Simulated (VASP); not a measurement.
Wanted: the native input for a VASP 6.6.1 run.

| Property | Result |
| --- | --- |
| Task | single point |
| Functional | r2SCAN |
| Potentials or basis | VASP PAW PBE potentials, release 64 (F, I, Li_sv) |
| Cutoff | 520 eV |
| k mesh | 6 × 6 × 6 |
| Occupations | gaussian, width 0.01 eV |
| Spin | no spin polarisation |
| Dipole correction | no |
| Further INCAR settings | ALGO = Normal; EDIFF = 1e-06; NBANDS = 18 |

Li2IF:

```xyz
4
Lattice="1.9046 1.0996 5.7819 -1.9046 1.0996 5.7819 0.0000 -2.1993 5.7819" Properties=species:S:1:pos:R:3 pbc="T T T"
F     1.9046    1.0996    5.7819
I     0.0000    0.0000    8.6728
Li    0.0000    0.0000    4.7181
Li    0.0000    0.0000   12.6275
```

These files were run (other wordings do the same):

POSCAR

```
Li2IF
1.0
    1.9046280965      1.0996375442      5.7818631050
   -1.9046280965      1.0996375442      5.7818631050
    0.0000000000     -2.1992750885      5.7818631050
F I Li
1 1 2
Direct
    1.0000000000      0.0000000000      0.0000000000
    0.5000000000      0.5000000000      0.5000000000
    0.2720042945      0.2720042945      0.2720042945
    0.7279957055      0.7279957055      0.7279957055
```

INCAR.step1

```
PREC     = Accurate       # precision mode
ENCUT    = 520            # plane-wave cutoff, eV
ISMEAR   = 0              # smearing method
SIGMA    = 0.01           # smearing width, eV
LREAL    = False          # projectors in reciprocal space
LASPH    = True           # aspherical terms in the spheres
NELM     = 80             # most SCF steps
NBANDS   = 18             # bands
GGA      = PE             # functional
ALGO     = Normal         # electronic algorithm
EDIFF    = 1E-4           # SCF threshold, eV
LWAVE    = True           # write WAVECAR
LCHARG   = False          # write CHGCAR
```

INCAR.step2

```
PREC     = Accurate       # precision mode
ENCUT    = 520            # plane-wave cutoff, eV
EDIFF    = 1E-6           # SCF threshold, eV
ISMEAR   = 0              # smearing method
SIGMA    = 0.01           # smearing width, eV
LREAL    = False          # projectors in reciprocal space
LASPH    = True           # aspherical terms in the spheres
NELM     = 80             # most SCF steps
ALGO     = Normal         # electronic algorithm
ISIF     = 2              # what is computed and relaxed
LWAVE    = False          # write WAVECAR
LCHARG   = False          # write CHGCAR
METAGGA  = R2SCAN         # meta-GGA
LMIXTAU  = True         
NBANDS   = 18             # bands
ISTART   = 1
```

KPOINTS

```
regular mesh
0
Gamma
  6 6 6
```

Potentials or basis: VASP PAW PBE potentials, release 64 (F, I, Li_sv).

Launch:

```sh
$ cat potpaw_PBE.64/F/POTCAR potpaw_PBE.64/I/POTCAR potpaw_PBE.64/Li_sv/POTCAR > POTCAR
$ cp INCAR.step1 INCAR
$ mpirun -np 1 vasp_std > vasp.out
$ cp INCAR.step2 INCAR
$ mpirun -np 1 vasp_std > vasp.out
```

Results of the run:

The largest force is 0.037 eV/Å and the band gap on the k mesh is 2.66 eV.

Caveat: the PAW data sets were made with another functional, which shifts forces and pressure a little; spin-orbit coupling is left out, which moves the levels of the heavy elements.

Wall time 5.6 min on 1 thread of Intel Xeon 8481C (shared host), peak memory 0.38 GiB.
